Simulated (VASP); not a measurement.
The system is ZrH.

```xyz
2
Lattice="3.0280 0.0000 0.0000 0.0000 3.0280 0.0000 0.0000 0.0000 3.0280" Properties=species:S:1:pos:R:3 pbc="T T T"
Zr    0.0000    0.0000    0.0000
H     1.5140    1.5140    1.5140
```

The cell was generated, and may not be a known phase.

| Item | Value |
| --- | --- |
| Program | VASP 6.6.1 |
| Task | relaxation of cell and atoms |
| Functional | PBE |
| Potentials or basis | VASP PAW PBE potentials, release 64 (Zr_sv, H) |
| Cutoff | 500 eV |
| k mesh | 6 × 6 × 6 |
| Occupations | gaussian, width 0.1 eV |
| Spin | no spin polarisation |

At the start: pressure -7.3 GPa; volume 13.88 Å³/atom.

Question: Where does the relaxation end?

Answer: Over 3 steps the energy falls by 27.6 meV/atom and the volume is 12.74 Å³/atom (-8.2 %); space group Pm-3m (No. 221, to 0.1 Å) before and after.

Step by step:
```
step  energy change (eV)  largest force (eV/Å)  pressure (GPa)  volume (Å³)
   1              0.0000                0.0000           -7.28        27.76
   2             -0.0549                0.0000            0.73        25.30
   3             -0.0553                0.0000            0.02        25.48
```

Final structure:
```
Zr H
1.0
     2.94279    0.00000    0.00000
     0.00000    2.94279    0.00000
     0.00000    0.00000    2.94279
Zr H
1 1
Direct
  0.00000 0.00000 0.00000
  0.50000 0.50000 0.50000
```

Caveat: an odd number of electrons without spin polarisation forces a metal; a magnetic or distorted state may lie lower.

Cost: the PBE cell relaxation behind this (2 atoms in its input) took 22 s of wall time on one MPI rank of Intel Xeon 8481C. Launch command: `mpirun -np 1 vasp_std > vasp.out`. The host was shared, so the time is rough.
